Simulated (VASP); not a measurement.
# BP in VASP: single point with HSE06

Aim: the single point of BP with HSE06.

Program: VASP 6.6.1. These are calculated values, not measurements. Logs are shortened: lines on timing, memory, paths and dates and some standing lists are left out, and cuts for length are marked.

### Step 1. The cell of the first run

The cell holds a slab with vacuum, 2 atoms: a = 3.249 Å, b = 3.249 Å, c = 22.800 Å, α = 90.00°, β = 90.00°, γ = 120.00°.

### Step 2. Single point, HSE06

Contents of POSCAR:

```
BP
1.0
    3.2489531459      0.0000000000      0.0000000000
   -1.6244765729      2.8136759601      0.0000000000
    0.0000000000      0.0000000000     22.8000000000
B P
1 1
Direct
    0.3333333333      0.6666666667      0.3296844128
    0.6666666667      0.3333333333      0.3298519588
```

Contents of INCAR.step1:

```
PREC     = Accurate       # precision mode
ENCUT    = 420            # plane-wave cutoff, eV
EDIFF    = 1E-5           # SCF threshold, eV
ISMEAR   = 0              # smearing method
SIGMA    = 0.04           # smearing width, eV
LREAL    = False          # projectors in reciprocal space
LASPH    = True           # aspherical terms in the spheres
NELM     = 120            # most SCF steps
ALGO     = Normal         # electronic algorithm
ISIF     = 2              # what is computed and relaxed
LWAVE    = True           # write WAVECAR
LCHARG   = False          # write CHGCAR
LDIPOL   = True         
IDIPOL   = 3            
DIPOL    = 0.5 0.5 0.330
NBANDS   = 11             # bands
GGA      = PE             # functional
GGA_COMPAT= False        
NELMDL   = -8
```

Contents of INCAR.step2:

```
PREC     = Accurate       # precision mode
ENCUT    = 420            # plane-wave cutoff, eV
EDIFF    = 1E-6           # SCF threshold, eV
ISMEAR   = 0              # smearing method
SIGMA    = 0.04           # smearing width, eV
LREAL    = False          # projectors in reciprocal space
LASPH    = True           # aspherical terms in the spheres
NELM     = 120            # most SCF steps
ALGO     = Normal         # electronic algorithm
ISIF     = 2              # what is computed and relaxed
LWAVE    = False          # write WAVECAR
LCHARG   = False          # write CHGCAR
LDIPOL   = True         
IDIPOL   = 3            
DIPOL    = 0.5 0.5 0.330
GGA      = PE             # functional
LHFCALC  = True           # exact exchange
HFSCREEN = 0.2079         # screening, 1/A
PRECFOCK = Normal       
NBANDS   = 11             # bands
ISTART   = 1            
GGA_COMPAT= False
```

Contents of KPOINTS:

```
regular mesh
0
Gamma
  6 6 1
```

Potentials or basis: VASP PAW PBE potentials, release 64 (B, P).

Launch:

```
cat potpaw_PBE.64/B/POTCAR potpaw_PBE.64/P/POTCAR > POTCAR
cp INCAR.step1 INCAR
mpirun -np 1 vasp_std > vasp.out
cp INCAR.step2 INCAR
mpirun -np 1 vasp_std > vasp.out
```

OUTCAR:

```text
PREC = Accurate
   ENCUT = 420
   EDIFF = 1E-6
   ISMEAR = 0
   LREAL = False
   LASPH = True
   NELM = 120
   ISIF = 2
   GGA = PE
   LHFCALC = True
   HFSCREEN = 0.2079
   PRECFOCK = Normal
   ISTART = 1

 ion  position               nearest neighbor table
   1  0.333  0.667  0.330-   2 1.88   2 1.88   2 1.88
   2  0.667  0.333  0.330-   1 1.88   1 1.88   1 1.88

  LATTYP: Found a hexagonal cell.
 ALAT       =     3.2489531459
 C/A-ratio  =     7.0176450617

  Lattice vectors:

 A1 = (   3.2489531459,   0.0000000000,   0.0000000000)
 A2 = (  -1.6244765729,   2.8136759601,   0.0000000000)
 A3 = (   0.0000000000,   0.0000000000,  22.8000000000)

Analysis of symmetry for initial positions (statically):
=====================================================================
 Subroutine PRICEL returns:
 Original cell was already a primitive cell.

 Routine SETGRP: Setting up the symmetry group for a
 hexagonal supercell.

 Subroutine GETGRP returns: Found  6 space group operations
 (whereof  6 operations were pure point group operations)
 out of a pool of 24 trial point group operations.

The static configuration has the point symmetry C_3v.

Analysis of symmetry for dynamics (positions and initial velocities):
=====================================================================
 Subroutine PRICEL returns:
 Original cell was already a primitive cell.

 Routine SETGRP: Setting up the symmetry group for a
 hexagonal supercell.

 Subroutine GETGRP returns: Found  6 space group operations
 (whereof  6 operations were pure point group operations)
 out of a pool of 24 trial point group operations.

The dynamic configuration has the point symmetry C_3v.

 Subroutine INISYM returns: Found  6 space group operations
 (whereof  6 operations are pure point group operations),
 and found     1 'primitive' translations

----------------------------------------------------------------------------------------

                                     Primitive cell

  volume of cell :     208.4262

  direct lattice vectors                    reciprocal lattice vectors
     3.248953146  0.000000000  0.000000000     0.307791450  0.177703477  0.000000000
    -1.624476573  2.813675960  0.000000000     0.000000000  0.355406953  0.000000000
     0.000000000  0.000000000 22.800000000     0.000000000  0.000000000  0.043859649

  length of vectors
     3.248953146  3.248953146 22.800000000     0.355406953  0.355406953  0.043859649

  position of ions in fractional coordinates (direct lattice)
     0.333333333  0.666666667  0.329684413
     0.666666667  0.333333333  0.329851959

[... 83 lines left out ...]
   GGA     = PE    functional components
   LHFCALC =     T    Hartree Fock is set to
   PRECFOCK=normal    Normal, Fast or Accurate (Low or Medium for compatibility)
   ENCUT4O =  -1.0   cutoff for four orbital integrals eV
   NKREDX  =     1    reduce k-point grid by
   NKREDY  =     1    reduce k-point grid by
   NKREDZ  =     1    reduce k-point grid by
   AEXX    =    0.2500 exact exchange contribution
   HFSCREEN=    0.2079 screening length (either q_TF or 0.3 A-1)
   HFSCREENC=   0.2079 screening length for correlation (either q_TF or 0.3 A-1)
   ENCUTFOCK=  -1.0 apply spherical cutoff to Coloumb kernel
   IVDW    =     0    specifies the selected vdW correction
   LEPSILON=     F    determine dielectric tensor
   LRPA    =     F    only Hartree local field effects (RPA)
 non-spin polarized calculation
 Gauss-broadening in eV      SIGMA  =   0.04
  energy-cutoff  :      420.00
  volume of cell :      208.43
 maximum number of plane-waves:      4169
 NGX is ok and might be reduce to    24
  NGX = 18; NGY = 18; NGZ =120

 number of electron       8.0000000 magnetization

 dipolmoment           0.000000      0.000000     -0.000016 electrons x Angstroem

 Free energy of the ion-electron system (eV)
  ---------------------------------------------------
  ext. energy  EPLUGINS =         0.00000000
  ---------------------------------------------------
  free energy    TOTEN  =       -13.91557601 eV

  energy without entropy =      -13.91557601  energy(sigma->0) =      -13.91557601

 E-fermi :  -3.8855     XC(G=0):  -1.5518

 val. band max:       -4.1010988605   @ k =   0.3333   0.3333   0.0000
 cond. band min:      -2.6821141615   @ k =   0.3333   0.3333   0.0000
 fundamental gap:      1.4189846990
 Fermi energy:        -3.8855008798

 k-point     1 :       0.0000    0.0000    0.0000
  band No.  band energies     occupation
      1     -19.2413      2.00000
      2      -8.6774      2.00000
      3      -6.1610      2.00000
      4      -6.1610      2.00000
      5       0.2424      0.00000
      6       1.3063      0.00000
      7       1.3506      0.00000
      8       1.3506      0.00000
      9       1.5325      0.00000
     10       2.0966      0.00000
     11       2.2784      0.00000
[... 71 lines left out ...]
 k-point     7 :       0.3333    0.3333    0.0000
  band No.  band energies     occupation
      1     -15.5232      2.00000
      2     -13.0353      2.00000
      3     -10.9703      2.00000
      4      -4.1011      2.00000
      5      -2.6821      0.00000
      6       2.9986      0.00000
      7       4.0846      0.00000
      8       5.1469      0.00000
      9       6.2667      0.00000
     10       7.1560      0.00000
     11       7.1829      0.00000

------------------------ aborting loop because EDIFF is reached ----------------------------------------

 vacuum level on the upper side and lower side of the slab       (xc-potential included)         0.000         0.000

  FORCE on cell =-STRESS in cart. coord.  units (eV):
  Direction    XX          YY          ZZ          XY          YZ          ZX
  --------------------------------------------------------------------------------------
  -------------------------------------------------------------------------------------
  Total       -1.6651510     -1.6651510     -0.0110245     -0.0000000     -0.0000000     -0.0000000
  in kB      -12.8000546    -12.8000546     -0.0847459     -0.0000000     -0.0000000     -0.0000000
  external PRESSURE =      -8.5616184 kB  Pullay stress =       0.0000000 kB

 VOLUME and BASIS-vectors are now :
 -----------------------------------------------------------------------------
  energy-cutoff  :      420.00
  volume of cell :      208.43
      direct lattice vectors                 reciprocal lattice vectors
     3.248953146  0.000000000  0.000000000     0.307791450  0.177703477  0.000000000
    -1.624476573  2.813675960  0.000000000     0.000000000  0.355406953  0.000000000
     0.000000000  0.000000000 22.800000000     0.000000000  0.000000000  0.043859649

 POSITION                                       TOTAL-FORCE (eV/Angst)
 -----------------------------------------------------------------------------------
     -0.00000      1.87578      7.51680         0.000000     -0.000000      0.011602
      1.62448      0.93789      7.52062        -0.000000      0.000000     -0.011602
 -----------------------------------------------------------------------------------
    total drift:                               -0.000000     -0.000000     -0.000064

  FREE ENERGIE OF THE ION-ELECTRON SYSTEM (eV)
  ---------------------------------------------------
  free  energy   TOTEN  =       -13.9155760114 eV

  energy  without entropy=      -13.9155760114  energy(sigma->0) =      -13.91557601

 vacuum level on the upper side and lower side of the slab         1.391         1.392
```

It took 8.1 min on 1 thread of Intel Xeon 8481C, shared host; peak memory 0.39 GiB.

What came out:

| Item | Value |
| --- | --- |
| Free energy | -13.9156 eV |
| Largest force | 0.012 eV/Å |
| Band gap on the k mesh | 1.42 eV |

Forces on the atoms (eV/Å):
```
B    0.000  0.000  0.012
P    0.000  0.000 -0.012
```

Caveat: the PAW data sets were made with another functional, which shifts forces and pressure a little.
